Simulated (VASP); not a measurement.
# Ga3O4 (Fd-3m) in VASP: relaxation of cell and atoms with PBE

Aim: the relaxation of cell and atoms of Ga3O4 with PBE.

Everything below comes from runs of VASP 6.6.1. Logs are shortened: lines on timing, memory, paths and dates and some standing lists are left out, and cuts for length are marked.

### Step 1. The cell of the first run

It takes space group Fd-3m (No. 227, cubic). Conventional cell: a = 8.600 Å, b = 8.600 Å, c = 8.600 Å, α = 90.00°, β = 90.00°, γ = 90.00°. Within 2.7 Å of Ga (site symmetry -43m) lie 4 O at 2.05 Å. Within 2.7 Å of Ga (site symmetry -3m) lie 6 O at 2.05 Å. O (site symmetry 3m) has 4 Ga at 2.05 Å and 3 O at 2.74 Å within 2.8 Å.

### Step 2. Relaxation of cell and atoms, PBE

File INCAR:

```
ALGO = Normal
EDIFF = 1E-7
EDIFFG = -0.08
ENCUT = 1340
GGA = PE
GGA_COMPAT = False
IBRION = 2
ISIF = 3
ISMEAR = 0
LASPH = True
LCHARG = False
LREAL = False
LWAVE = False
NELM = 120
NELMIN = 4
NSW = 36
PREC = Accurate
SIGMA = 0.2
```

File KPOINTS:

```
k-points
0
Gamma
  3 3 3
```

File POSCAR:

```
Ga3O4
1.0
    0.0000000000      4.3000000000      4.3000000000
    4.3000000000      0.0000000000      4.3000000000
    4.3000000000      4.3000000000      0.0000000000
Ga O
6 8
Direct
    0.7500000000      0.7500000000      0.7500000000
    0.5000000000      0.5000000000      0.5000000000
    0.1250000000      0.6250000000      0.1250000000
    0.1250000000      0.1250000000      0.6250000000
    0.1250000000      0.1250000000      0.1250000000
    0.6250000000      0.1250000000      0.1250000000
    0.8875000000      0.8875000000      0.8875000000
    0.3625000000      0.3625000000      0.3625000000
    0.3625000000      0.9125000000      0.3625000000
    0.9125000000      0.3625000000      0.3625000000
    0.8875000000      0.3375000000      0.8875000000
    0.3375000000      0.8875000000      0.8875000000
    0.8875000000      0.8875000000      0.3375000000
    0.3625000000      0.3625000000      0.9125000000
```

Potentials or basis: VASP PAW PBE potentials, release 64 (Ga_d, O_h).

Command:

```
$ cat potpaw_PBE.64/Ga_d/POTCAR potpaw_PBE.64/O_h/POTCAR > POTCAR
$ mpirun -np 1 vasp_std > vasp.out
```

OUTCAR:

```text
EDIFF = 1E-7
   EDIFFG = -0.08
   ENCUT = 1340
   GGA = PE
   IBRION = 2
   ISIF = 3
   ISMEAR = 0
   LASPH = True
   LREAL = False
   NELM = 120
   NELMIN = 4
   NSW = 36
   PREC = Accurate

 ion  position               nearest neighbor table
   1  0.750  0.750  0.750-  11 2.05  12 2.05  13 2.05   7 2.05
   2  0.500  0.500  0.500-   9 2.05  10 2.05  14 2.05   8 2.05
   3  0.125  0.625  0.125-   7 2.05   8 2.05  10 2.05  12 2.05  13 2.05  14 2.05
   4  0.125  0.125  0.625-   7 2.05   8 2.05   9 2.05  10 2.05  11 2.05  12 2.05
   5  0.125  0.125  0.125-   9 2.05  10 2.05  11 2.05  12 2.05  13 2.05  14 2.05
   6  0.625  0.125  0.125-   7 2.05   8 2.05   9 2.05  11 2.05  13 2.05  14 2.05
   7  0.888  0.888  0.888-   3 2.05   4 2.05   6 2.05   1 2.05
   8  0.362  0.362  0.362-   3 2.05   4 2.05   6 2.05   2 2.05
   9  0.362  0.913  0.362-   5 2.05   4 2.05   2 2.05   6 2.05
  10  0.913  0.362  0.362-   5 2.05   3 2.05   4 2.05   2 2.05
  11  0.888  0.337  0.888-   5 2.05   4 2.05   1 2.05   6 2.05
  12  0.337  0.888  0.888-   5 2.05   3 2.05   4 2.05   1 2.05
  13  0.888  0.888  0.337-   5 2.05   3 2.05   1 2.05   6 2.05
  14  0.362  0.362  0.913-   5 2.05   3 2.05   2 2.05   6 2.05

  LATTYP: Found a face centered cubic cell.
 ALAT       =     8.6000000000

  Lattice vectors:

 A1 = (   0.0000000000,   4.3000000000,   4.3000000000)
 A2 = (   4.3000000000,   0.0000000000,   4.3000000000)
 A3 = (   4.3000000000,   4.3000000000,   0.0000000000)

Analysis of symmetry for initial positions (statically):
=====================================================================
 Subroutine PRICEL returns:
 Original cell was already a primitive cell.

 Routine SETGRP: Setting up the symmetry group for a
 face centered cubic supercell.

 Subroutine GETGRP returns: Found 48 space group operations
 (whereof 24 operations were pure point group operations)
 out of a pool of 48 trial point group operations.

The static configuration has the point symmetry T_d .
 The point group associated with its full space group is O_h .

Analysis of symmetry for dynamics (positions and initial velocities):
=====================================================================
 Subroutine PRICEL returns:
 Original cell was already a primitive cell.

 Routine SETGRP: Setting up the symmetry group for a
 face centered cubic supercell.

 Subroutine GETGRP returns: Found 48 space group operations
 (whereof 24 operations were pure point group operations)
 out of a pool of 48 trial point group operations.

The dynamic configuration has the point symmetry T_d .
 The point group associated with its full space group is O_h .

 Subroutine INISYM returns: Found 48 space group operations
 (whereof 24 operations are pure point group operations),
 and found     1 'primitive' translations

----------------------------------------------------------------------------------------

                                     Primitive cell

  volume of cell :     159.0140

  direct lattice vectors                    reciprocal lattice vectors
     0.000000000  4.300000000  4.300000000    -0.116279070  0.116279070  0.116279070
     4.300000000  0.000000000  4.300000000     0.116279070 -0.116279070  0.116279070
     4.300000000  4.300000000  0.000000000     0.116279070  0.116279070 -0.116279070

  length of vectors
     6.081118318  6.081118318  6.081118318     0.201401257  0.201401257  0.201401257

  position of ions in fractional coordinates (direct lattice)
     0.750000000  0.750000000  0.750000000
     0.500000000  0.500000000  0.500000000
[... 114 lines left out ...]
  energy-cutoff  :     1340.00
  volume of cell :      159.01
 maximum number of plane-waves:     17742
 NGX is ok and might be reduce to    80

--------------------------------------- Ionic step        1  -------------------------------------------

 number of electron     126.0000007 magnetization

 Free energy of the ion-electron system (eV)
  ---------------------------------------------------
  ext. energy  EPLUGINS =         0.00000000
  ---------------------------------------------------
  free energy    TOTEN  =       -79.49492196 eV

  energy without entropy =      -79.42056950  energy(sigma->0) =      -79.45774573

------------------------ aborting loop because EDIFF is reached ----------------------------------------

  FORCE on cell =-STRESS in cart. coord.  units (eV):
  Direction    XX          YY          ZZ          XY          YZ          ZX
  --------------------------------------------------------------------------------------
  -------------------------------------------------------------------------------------
  Total        1.2406319      1.2406319      1.2406319     -0.0000000      0.0000000     -0.0000000
  in kB       12.5002347     12.5002347     12.5002347     -0.0000000      0.0000000     -0.0000000
  external PRESSURE =      12.5002347 kB  Pullay stress =       0.0000000 kB

 VOLUME and BASIS-vectors are now :
 -----------------------------------------------------------------------------
  energy-cutoff  :     1340.00
  volume of cell :      159.01
      direct lattice vectors                 reciprocal lattice vectors
     0.000000000  4.300000000  4.300000000    -0.116279070  0.116279070  0.116279070
     4.300000000  0.000000000  4.300000000     0.116279070 -0.116279070  0.116279070
     4.300000000  4.300000000  0.000000000     0.116279070  0.116279070 -0.116279070

 POSITION                                       TOTAL-FORCE (eV/Angst)
 -----------------------------------------------------------------------------------
      6.45000      6.45000      6.45000        -0.000000      0.000000     -0.000000
      4.30000      4.30000      4.30000        -0.000000     -0.000000     -0.000000
      3.22500      1.07500      3.22500        -0.000000     -0.000000     -0.000000
      3.22500      3.22500      1.07500        -0.000000     -0.000000     -0.000000
      1.07500      1.07500      1.07500        -0.000000      0.000000     -0.000000
      1.07500      3.22500      3.22500        -0.000000     -0.000000     -0.000000
      7.63250      7.63250      7.63250         0.018294      0.018294      0.018294
      3.11750      3.11750      3.11750        -0.018294     -0.018294     -0.018294
      5.48250      3.11750      5.48250         0.018294     -0.018294      0.018294
      3.11750      5.48250      5.48250        -0.018294      0.018294      0.018294
      5.26750      7.63250      5.26750        -0.018294      0.018294     -0.018294
      7.63250      5.26750      5.26750         0.018294     -0.018294     -0.018294
      5.26750      5.26750      7.63250        -0.018294     -0.018294      0.018294
      5.48250      5.48250      3.11750         0.018294      0.018294     -0.018294
 -----------------------------------------------------------------------------------
    total drift:                               -0.000000     -0.000000     -0.000000

  FREE ENERGIE OF THE ION-ELECTRON SYSTEM (eV)
  ---------------------------------------------------
  free  energy   TOTEN  =       -79.4949219639 eV

  energy  without entropy=      -79.4205694992  energy(sigma->0) =      -79.45774573

--------------------------------------- Ionic step        2  -------------------------------------------

 number of electron     126.0000005 magnetization

 Free energy of the ion-electron system (eV)
  ---------------------------------------------------
  ext. energy  EPLUGINS =         0.00000000
  ---------------------------------------------------
  free energy    TOTEN  =       -79.49868869 eV

  energy without entropy =      -79.42443747  energy(sigma->0) =      -79.46156308

 E-fermi :   7.5487     XC(G=0): -11.3145

 val. band max:        7.4100227877   @ k =   0.3333   0.0000   0.0000
 cond. band min:       7.6093572776   @ k =  -0.3333   0.3333   0.0000
 fundamental gap:      0.1993344899
 Fermi energy:         7.5486629174

 k-point     1 :       0.0000    0.0000    0.0000
  band No.  band energies     occupation
      1     -14.6432      2.00000
      2     -13.4443      2.00000
      3     -13.2783      2.00000
      4     -13.2783      2.00000
      5     -13.2783      2.00000
      6     -13.1044      2.00000
[... 301 lines left out ...]
     74      13.2839      0.00000
     75      13.6662      0.00000

------------------------ aborting loop because EDIFF is reached ----------------------------------------

  FORCE on cell =-STRESS in cart. coord.  units (eV):
  Direction    XX          YY          ZZ          XY          YZ          ZX
  --------------------------------------------------------------------------------------
  -------------------------------------------------------------------------------------
  Total       -0.7250409     -0.7250409     -0.7250409     -0.0000000      0.0000000     -0.0000000
  in kB       -7.2123972     -7.2123972     -7.2123972     -0.0000000      0.0000000     -0.0000000
  external PRESSURE =      -7.2123972 kB  Pullay stress =       0.0000000 kB

 VOLUME and BASIS-vectors are now :
 -----------------------------------------------------------------------------
  energy-cutoff  :     1340.00
  volume of cell :      161.06
      direct lattice vectors                 reciprocal lattice vectors
    -0.000000000  4.318382923  4.318382923    -0.115784081  0.115784081  0.115784081
     4.318382923 -0.000000000  4.318382923     0.115784081 -0.115784081  0.115784081
     4.318382923  4.318382923 -0.000000000     0.115784081  0.115784081 -0.115784081

 POSITION                                       TOTAL-FORCE (eV/Angst)
 -----------------------------------------------------------------------------------
      6.47757      6.47757      6.47757        -0.000000     -0.000000      0.000000
      4.31838      4.31838      4.31838        -0.000000     -0.000000      0.000000
      3.23879      1.07960      3.23879        -0.000000     -0.000000      0.000000
      3.23879      3.23879      1.07960        -0.000000     -0.000000      0.000000
      1.07960      1.07960      1.07960        -0.000000     -0.000000      0.000000
      1.07960      3.23879      3.23879        -0.000000     -0.000000      0.000000
      7.66602      7.66602      7.66602         0.029127      0.029127      0.029127
      3.12994      3.12994      3.12994        -0.029127     -0.029127     -0.029127
      5.50682      3.12994      5.50682         0.029127     -0.029127      0.029127
      3.12994      5.50682      5.50682        -0.029127      0.029127      0.029127
      5.28913      7.66602      5.28913        -0.029127      0.029127     -0.029127
      7.66602      5.28913      5.28913         0.029127     -0.029127     -0.029127
      5.28913      5.28913      7.66602        -0.029127     -0.029127      0.029127
      5.50682      5.50682      3.12994         0.029127      0.029127     -0.029127
 -----------------------------------------------------------------------------------
    total drift:                               -0.000000     -0.000000     -0.000000

  FREE ENERGIE OF THE ION-ELECTRON SYSTEM (eV)
  ---------------------------------------------------
  free  energy   TOTEN  =       -79.4986886894 eV

  energy  without entropy=      -79.4244374712  energy(sigma->0) =      -79.46156308

 reached required accuracy - stopping structural energy minimisation
```

Wall time 22 min (1 thread of Intel Xeon Platinum 8259CL at 2.50GHz (Skylake/Cascade Lake), shared host); peak memory 1 GiB.

Results:

| Quantity | Value |
| --- | --- |
| Free energy | -79.4987 eV |
| Relaxed volume | 11.50 Å³/atom |
| Relaxed cell | a = 6.107 Å, b = 6.107 Å, c = 6.107 Å, α = 60.00°, β = 60.00°, γ = 60.00° |
| Space group after relaxing (to 0.1 Å) | Fd-3m (No. 227) |
| Energy gained by relaxing | 0.3 meV/atom |
| Ionic steps | 2 |
| Pressure after relaxing | -0.7 GPa |
| Largest force after relaxing | 0.050 eV/Å |
| Band gap on the k mesh | zero (bands 63 and 64 overlap by 0.82 eV) |

Forces on the atoms (eV/Å):
```
Ga   0.000  0.000  0.000
Ga   0.000  0.000  0.000
Ga   0.000  0.000  0.000
Ga   0.000  0.000  0.000
Ga   0.000  0.000  0.000
Ga   0.000  0.000  0.000
O    0.029  0.029  0.029
O   -0.029 -0.029 -0.029
O    0.029 -0.029  0.029
O   -0.029  0.029  0.029
O   -0.029  0.029 -0.029
O    0.029 -0.029 -0.029
O   -0.029 -0.029  0.029
O    0.029  0.029 -0.029
```

The path:
| step | energy change (eV) | largest force (eV/Å) | pressure (GPa) | volume (Å³) |
| --- | --- | --- | --- | --- |
| 1 | 0.0000 | 0.0317 | 1.25 | 159.01 |
| 2 | -0.0038 | 0.0504 | -0.72 | 161.06 |

Final structure:
```
Ga O
1.0
     0.00000    4.31838    4.31838
     4.31838    0.00000    4.31838
     4.31838    4.31838    0.00000
Ga O
6 8
Direct
  0.75000 0.75000 0.75000
  0.50000 0.50000 0.50000
  0.12500 0.62500 0.12500
  0.12500 0.12500 0.62500
  0.12500 0.12500 0.12500
  0.62500 0.12500 0.12500
  0.88760 0.88760 0.88760
  0.36240 0.36240 0.36240
  0.36240 0.91281 0.36240
  0.91281 0.36240 0.36240
  0.88760 0.33719 0.88760
  0.33719 0.88760 0.88760
  0.88760 0.88760 0.33719
  0.36240 0.36240 0.91281
```

Caveat: the k points lie up to 0.42 Å⁻¹ apart in the final cell, too coarse for converged energies and pressures of a metal; the relaxation stopped at a loose force limit of 0.08 eV/Å, so its end isn't a converged minimum.

The gap in the log of VASP goes by the Fermi energy; the results here count the filled bands.